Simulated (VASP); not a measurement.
# MgSe (o.eB) (F-43m) in VASP: a series of runs

Runs on MgSe (o.eB). Level: PBEsol. Tasks: single point.

Program: VASP 6.6.1. These are calculated values, not measurements. Logs are shortened: lines on timing, memory, paths and dates and some standing lists are left out, and cuts for length are marked.

## 1. The cell of the first run

Symmetry: F-43m, No. 216, cubic system. The conventional cell has a = 5.937 Å, b = 5.937 Å, c = 5.937 Å, α = 90.00°, β = 90.00°, γ = 90.00°. Mg (site symmetry -43m) has 4 Se at 2.57 Å within 3.4 Å. Within 3.4 Å of Se (site symmetry -43m) lie 4 Mg at 2.57 Å.

## 2. Single point, PBEsol

INCAR

```
SYSTEM = MgSe
ALGO = Normal
EDIFF = 1E-6
ENCUT = 600
GGA = PS
GGA_COMPAT = .False.
ISIF = 2
ISMEAR = 0
LASPH = .True.
LCHARG = .False.
LREAL = .False.
LWAVE = .False.
NBANDS = 16
NELM = 120
PREC = Accurate
SIGMA = 0.1
```

KPOINTS

```
k-points
0
Gamma
  4 4 4
  0 0 0
```

POSCAR

```
MgSe
1.0
    4.1979969250      0.0000000000      0.0000000000
    0.0000000000      4.1979969250      0.0000000000
    0.0000000000      0.0000000000      5.9368641383
Mg Se
2 2
Direct
    0.0000000000      0.0000000000      0.0000000000
    0.5000000000      0.5000000000      0.5000000000
    0.0000000000      0.5000000000      0.2500000000
    0.5000000000      1.0000000000      0.7500000000
```

Potentials or basis: VASP PAW PBE potentials, release 64 (Mg, Se).

Run with:

```console
cat potpaw_PBE.64/Mg/POTCAR potpaw_PBE.64/Se/POTCAR > POTCAR
mpirun -np 1 vasp_std > vasp.out
```

OUTCAR:

```text
SYSTEM = MgSe
   EDIFF = 1E-6
   ENCUT = 600
   GGA = PS
   ISIF = 2
   ISMEAR = 0
   LASPH = .True.
   LREAL = .False.
   NELM = 120
   PREC = Accurate

 ion  position               nearest neighbor table
   1  0.000  0.000  0.000-   3 2.57   4 2.57   3 2.57   4 2.57
   2  0.500  0.500  0.500-   3 2.57   4 2.57   4 2.57   3 2.57
   3  0.000  0.500  0.250-   1 2.57   2 2.57   1 2.57   2 2.57
   4  0.500  0.000  0.750-   1 2.57   2 2.57   2 2.57   1 2.57

  LATTYP: Found a simple tetragonal cell.
 ALAT       =     4.1979969250
 C/A-ratio  =     1.4142135510

  Lattice vectors:

 A1 = (   4.1979969250,   0.0000000000,   0.0000000000)
 A2 = (   0.0000000000,   4.1979969250,   0.0000000000)
 A3 = (   0.0000000000,   0.0000000000,   5.9368641383)

Analysis of symmetry for initial positions (statically):
=====================================================================
 Subroutine PRICEL returns following result:

  LATTYP: Found a face centered cubic cell.
 ALAT       =     5.9368641622

  Lattice vectors:

 A1 = (  -2.0989984625,  -2.0989984625,  -2.9684320691)
 A2 = (   2.0989984625,  -2.0989984625,  -2.9684320691)
 A3 = (   0.0000000000,  -4.1979969250,   0.0000000000)

   2 primitive cells build up your supercell.

 Routine SETGRP: Setting up the symmetry group for a
 simple tetragonal supercell.

 Subroutine GETGRP returns: Found  8 space group operations
 (whereof  8 operations were pure point group operations)
 out of a pool of 16 trial point group operations.

The static configuration has the point symmetry D_2d.

Analysis of symmetry for dynamics (positions and initial velocities):
=====================================================================
 Subroutine PRICEL returns following result:

  LATTYP: Found a face centered cubic cell.
 ALAT       =     5.9368641622

  Lattice vectors:

 A1 = (  -2.0989984625,  -2.0989984625,  -2.9684320691)
 A2 = (   2.0989984625,  -2.0989984625,  -2.9684320691)
 A3 = (   0.0000000000,  -4.1979969250,   0.0000000000)

   2 primitive cells build up your supercell.

 Routine SETGRP: Setting up the symmetry group for a
 simple tetragonal supercell.

 Subroutine GETGRP returns: Found  8 space group operations
 (whereof  8 operations were pure point group operations)
 out of a pool of 16 trial point group operations.

[... 91 lines left out ...]
   ENCUT  =  600.0 eV  44.10 Ry    6.64 a.u.   8.38  8.38 11.86*2*pi/ulx,y,z
   NELM   =    120;   NELMIN=  2; NELMDL= -5     # of ELM steps
   EDIFF  = 0.1E-05   stopping-criterion for ELM
   LREAL  =      F    real-space projection
   EDIFFG = 0.1E-04   stopping-criterion for IOM
   NSW    =      0    number of steps for IOM
   IBRION =     -1    ionic relax: 0-MD 1-quasi-New 2-CG
   NFREE  =      0    steps in history (QN), initial steepest desc. (CG)
   ISIF   =      2    stress and relaxation
   ISYM   =      2    0-nonsym 1-usesym 2-fastsym
   POTIM  = 0.5000    time-step for ionic-motion
   TEBEG  =    0.0;   TEEND  =   0.0 temperature during run
   PSTRESS=    0.0 pullay stress
   NELECT =      16.0000    total number of electrons
   NUPDOWN=      -1.0000    fix difference up-down
   EMIN   =  10.00;   EMAX   =-10.00  energy-range for DOS
   EFERMI =   0.00;   METHOD = LEGACY
   ISMEAR =     0;   SIGMA  =   0.10  broadening in eV -4-tet -1-fermi 0-gaus
   EFERMI_NEDOS =   21; number of points for ismear=-14 and -15
   IALGO  =     38    algorithm
   IMIX   =      4    mixing-type and parameters
     AMIX     =   0.40;   BMIX     =  1.00
     AMIX_MAG =   1.60;   BMIX_MAG =  1.00
  volume/ion in A,a.u.               =      26.16       176.51
  Fermi-wavevector in a.u.,A,eV,Ry     =   0.875456  1.654372 10.427823  0.766423
  Thomas-Fermi vector in A             =   1.995129
   LORBIT       =      0    0 simple, 1 ext, 2 COOP (PROOUT), +10 PAW based schemes
   GGA     = PS    functional components
   LHFCALC =     F    Hartree Fock is set to
   AEXX    =    0.0000 exact exchange contribution
   IVDW    =     0    specifies the selected vdW correction
   LEPSILON=     F    determine dielectric tensor
   LRPA    =     F    only Hartree local field effects (RPA)
 non-spin polarized calculation
 Gauss-broadening in eV      SIGMA  =   0.10
  energy-cutoff  :      600.00
  volume of cell :      104.63
 maximum number of plane-waves:      3531
 NGX is ok and might be reduce to    36
   NGX = 17   NGY = 17   NGZ = 23

 number of electron      16.0000000 magnetization

 Free energy of the ion-electron system (eV)
  ---------------------------------------------------
  ext. energy  EPLUGINS =         0.00000000
  ---------------------------------------------------
  free energy    TOTEN  =       -15.99640171 eV

  energy without entropy =      -15.99640171  energy(sigma->0) =      -15.99640171

 E-fermi :   1.0675     XC(G=0):  -8.3711

 val. band max:        0.6155923258   @ k =   0.0000   0.0000   0.0000
 cond. band min:       3.1354067350   @ k =   0.0000   0.0000   0.0000
 fundamental gap:      2.5198144092
 Fermi energy:         1.0674718381

 k-point     1 :       0.0000    0.0000    0.0000
  band No.  band energies     occupation
      1     -11.0241      2.00000
      2     -10.2705      2.00000
      3      -2.3641      2.00000
      4      -0.5123      2.00000
      5      -0.5123      2.00000
      6       0.6147      2.00000
[... 319 lines left out ...]
      3      -1.8888      2.00000
      4      -1.8888      2.00000
      5      -1.3071      2.00000
      6      -1.3071      2.00000
[... 8 lines left out ...]
     15       8.2115      0.00000
     16       8.2115      0.00000

------------------------ aborting loop because EDIFF is reached ----------------------------------------

  FORCE on cell =-STRESS in cart. coord.  units (eV):
  Direction    XX          YY          ZZ          XY          YZ          ZX
  --------------------------------------------------------------------------------------
  -------------------------------------------------------------------------------------
  Total        0.0708406      0.0708406     -0.0475619      0.0000000      0.0000000     -0.0000000
  in kB        1.0848043      1.0848043     -0.7283307      0.0000000      0.0000000     -0.0000000
  external PRESSURE =       0.4804260 kB  Pullay stress =       0.0000000 kB

 VOLUME and BASIS-vectors are now :
 -----------------------------------------------------------------------------
  energy-cutoff  :      600.00
  volume of cell :      104.63
      direct lattice vectors                 reciprocal lattice vectors
     4.197996925  0.000000000  0.000000000     0.238208845  0.000000000  0.000000000
     0.000000000  4.197996925  0.000000000     0.000000000  0.238208845  0.000000000
     0.000000000  0.000000000  5.936864138     0.000000000  0.000000000  0.168439091

 POSITION                                       TOTAL-FORCE (eV/Angst)
 -----------------------------------------------------------------------------------
      0.00000      0.00000      0.00000         0.000000     -0.000000      0.000000
      2.09900      2.09900      2.96843        -0.000000     -0.000000      0.000000
      0.00000      2.09900      1.48422        -0.000000      0.000000     -0.000000
      2.09900      0.00000      4.45265        -0.000000      0.000000      0.000000
 -----------------------------------------------------------------------------------
    total drift:                                0.000000     -0.000000     -0.000000

  FREE ENERGIE OF THE ION-ELECTRON SYSTEM (eV)
  ---------------------------------------------------
  free  energy   TOTEN  =       -15.9964017098 eV

  energy  without entropy=      -15.9964017098  energy(sigma->0) =      -15.99640171
```

OSZICAR:

```text
N       E                     dE             d eps       ncg     rms          rms(c)
DAV:   1     0.682460199076E+02    0.68246E+02   -0.63626E+03   576   0.895E+02
DAV:   2    -0.100603593159E+02   -0.78306E+02   -0.70725E+02   832   0.131E+02
DAV:   3    -0.166572207087E+02   -0.65969E+01   -0.65681E+01   752   0.432E+01
DAV:   4    -0.167267279559E+02   -0.69507E-01   -0.69502E-01   680   0.527E+00
DAV:   5    -0.167273800532E+02   -0.65210E-03   -0.65209E-03   712   0.527E-01    0.414E+00
DAV:   6    -0.160793303948E+02    0.64805E+00   -0.78749E-01   640   0.388E+00    0.248E+00
DAV:   7    -0.159939608047E+02    0.85370E-01   -0.32843E-01   680   0.250E+00    0.129E+00
DAV:   8    -0.159968169646E+02   -0.28562E-02   -0.15192E-02   616   0.684E-01    0.400E-01
DAV:   9    -0.159963111476E+02    0.50582E-03   -0.56543E-04   704   0.137E-01    0.207E-01
DAV:  10    -0.159964174041E+02   -0.10626E-03   -0.93713E-04   632   0.131E-01    0.440E-02
DAV:  11    -0.159964003698E+02    0.17034E-04   -0.69239E-05   680   0.397E-02    0.262E-02
DAV:  12    -0.159964017376E+02   -0.13677E-05   -0.83349E-06   680   0.137E-02    0.525E-03
DAV:  13    -0.159964017098E+02    0.27735E-07   -0.25437E-07   424   0.259E-03
   1 F= -.15996402E+02 E0= -.15996402E+02  d E =-.350158E-11
```

It took 36 s on 1 thread of Intel Xeon 6975P-C, shared host; peak memory 0.25 GiB.

Results:

| Item | Value |
| --- | --- |
| Free energy | -15.9964 eV |
| Pressure | 0.0 GPa |
| Band gap on the k mesh | 2.52 eV |

Caveat: the PAW data sets were made with another functional, which shifts forces and pressure a little.

## 3. Single point, PBEsol

INCAR

```
  ALGO = Normal
  EDIFF = 1E-6
  ENCUT = 600
  GGA = PS
  GGA_COMPAT = False
  ISIF = 2
  ISMEAR = 0
  LASPH = True
  LCHARG = False
  LREAL = False
  LWAVE = False
  NBANDS = 16
  NELM = 120
  PREC = Accurate
  SIGMA = 0.02
```

KPOINTS

```
k-points
0
Gamma
  6 6 4
```

POSCAR is that of step 2.

Potentials or basis: VASP PAW PBE potentials, release 64 (Mg, Se).

Run with:

```console
cat potpaw_PBE.64/Mg/POTCAR potpaw_PBE.64/Se/POTCAR > POTCAR
mpirun -np 1 vasp_std > vasp.out
```

OUTCAR:

```text
EDIFF = 1E-6
   ENCUT = 600
   GGA = PS
   ISIF = 2
   ISMEAR = 0
   LASPH = True
   LREAL = False
   NELM = 120
   PREC = Accurate

 ion  position               nearest neighbor table
   1  0.000  0.000  0.000-   3 2.57   4 2.57   3 2.57   4 2.57
   2  0.500  0.500  0.500-   3 2.57   4 2.57   4 2.57   3 2.57
   3  0.000  0.500  0.250-   1 2.57   2 2.57   1 2.57   2 2.57
   4  0.500  0.000  0.750-   1 2.57   2 2.57   2 2.57   1 2.57

  LATTYP: Found a simple tetragonal cell.
 ALAT       =     4.1979969250
[... 664 lines left out ...]
     16       8.6387      0.00000

 [... further k-points ...]
[... 5 lines left out ...]
  --------------------------------------------------------------------------------------
  -------------------------------------------------------------------------------------
  Total        0.0092630      0.0092630      0.0012623      0.0000000      0.0000000     -0.0000000
  in kB        0.1418479      0.1418479      0.0193306      0.0000000      0.0000000     -0.0000000
  external PRESSURE =       0.1010088 kB  Pullay stress =       0.0000000 kB

 VOLUME and BASIS-vectors are now :
 -----------------------------------------------------------------------------
  energy-cutoff  :      600.00
  volume of cell :      104.63
      direct lattice vectors                 reciprocal lattice vectors
     4.197996925  0.000000000  0.000000000     0.238208845  0.000000000  0.000000000
     0.000000000  4.197996925  0.000000000     0.000000000  0.238208845  0.000000000
     0.000000000  0.000000000  5.936864138     0.000000000  0.000000000  0.168439091

 POSITION                                       TOTAL-FORCE (eV/Angst)
 -----------------------------------------------------------------------------------
      0.00000      0.00000      0.00000         0.000000     -0.000000      0.000000
      2.09900      2.09900      2.96843        -0.000000      0.000000      0.000000
      0.00000      2.09900      1.48422        -0.000000      0.000000     -0.000000
      2.09900      0.00000      4.45265        -0.000000      0.000000      0.000000
 -----------------------------------------------------------------------------------
    total drift:                                0.000000     -0.000000     -0.000000

  FREE ENERGIE OF THE ION-ELECTRON SYSTEM (eV)
  ---------------------------------------------------
  free  energy   TOTEN  =       -16.0113873263 eV

  energy  without entropy=      -16.0113873263  energy(sigma->0) =      -16.01138733
```

Run time: 55 s. Hardware: 1 thread of Intel Xeon 6975P-C, shared host; peak memory 0.26 GiB.

What came out:

```
Free energy            : -16.0114 eV
Pressure               : 0.0 GPa
Band gap on the k mesh : 2.52 eV
```

Levels at points of the mesh, in eV from the valence-band top:
| k point | band 4 | band 5 | band 6 | band 7 | band 8 | band 9 | band 10 | band 11 | band 12 | band 13 |
| --- | --- | --- | --- | --- | --- | --- | --- | --- | --- | --- |
| (0.00, 0.00, 0.00) | -1.13 | -1.13 | 0.00 | 0.00 | 0.00 | 2.52 | 3.28 | 4.82 | 7.07 | 7.07 |
| (0.50, 0.00, 0.00) | -2.59 | -1.51 | -1.51 | -0.39 | -0.39 | 5.46 | 5.46 | 6.24 | 6.24 | 7.32 |
| (0.50, 0.50, 0.00) | -2.98 | -1.13 | -1.13 | -1.13 | -1.13 | 3.28 | 3.28 | 4.82 | 4.82 | 10.64 |
| (0.00, 0.00, 0.50) | -1.92 | -0.63 | -0.63 | -0.63 | -0.63 | 4.49 | 4.49 | 5.60 | 5.60 | 7.66 |
| (0.50, 0.00, 0.50) | -3.26 | -0.37 | -0.37 | -0.37 | -0.37 | 4.15 | 4.15 | 6.86 | 6.86 | 6.86 |
| (0.50, 0.50, 0.50) | -2.50 | -1.92 | -1.92 | -1.43 | -1.43 | 5.08 | 5.08 | 7.13 | 7.13 | 7.46 |

Caveat: the PAW data sets were made with another functional, which shifts forces and pressure a little.

## 4. Single point, PBEsol

INCAR

```
SYSTEM = MgSe
PREC     = Accurate       ! precision mode
ENCUT    = 600            ! plane-wave cutoff, eV
EDIFF    = 1E-6           ! SCF threshold, eV
ISMEAR   = 0              ! smearing method
SIGMA    = 0.02           ! smearing width, eV
LREAL    = .FALSE.        ! projectors in reciprocal space
LASPH    = .TRUE.         ! aspherical terms in the spheres
NELM     = 120            ! most SCF steps
ALGO     = Normal         ! electronic algorithm
ISIF     = 2              ! what is computed and relaxed
LWAVE    = .FALSE.        ! write WAVECAR
LCHARG   = .FALSE.        ! write CHGCAR
GGA      = PS             ! functional
NBANDS   = 16             ! bands
GGA_COMPAT= .FALSE.
```

KPOINTS

```
Automatic mesh
0
G
  6 6 4
  0 0 0
```

POSCAR is that of step 3.

Run with:

```console
cat potpaw_PBE.64/Mg/POTCAR potpaw_PBE.64/Se/POTCAR > POTCAR
mpirun -np 1 vasp_std > vasp.out
```

Run time: 56 s. Hardware: 1 thread of Intel Xeon 6975P-C, shared host; peak memory 0.27 GiB.

The run converged. Its results:

* Free energy: -16.0114 eV
* Pressure: 0.0 GPa
* Band gap on the k mesh: 2.52 eV

Levels at points of the mesh, in eV from the valence-band top:
```tsv
k point	band 4	band 5	band 6	band 7	band 8	band 9	band 10	band 11	band 12	band 13
(0.00, 0.00, 0.00)	-1.13	-1.13	0.00	0.00	0.00	2.52	3.28	4.82	7.07	7.07
(0.50, 0.00, 0.00)	-2.59	-1.51	-1.51	-0.39	-0.39	5.46	5.46	6.24	6.24	7.32
(0.50, 0.50, 0.00)	-2.98	-1.13	-1.13	-1.13	-1.13	3.28	3.28	4.82	4.82	10.64
(0.00, 0.00, 0.50)	-1.92	-0.63	-0.63	-0.63	-0.63	4.49	4.49	5.60	5.60	7.66
(0.50, 0.00, 0.50)	-3.26	-0.37	-0.37	-0.37	-0.37	4.15	4.15	6.86	6.86	6.86
(0.50, 0.50, 0.50)	-2.50	-1.92	-1.92	-1.43	-1.43	5.08	5.08	7.13	7.13	7.46
```

Caveat: the PAW data sets were made with another functional, which shifts forces and pressure a little. A hybrid or GW would open this gap; PBEsol tends to underestimate it.
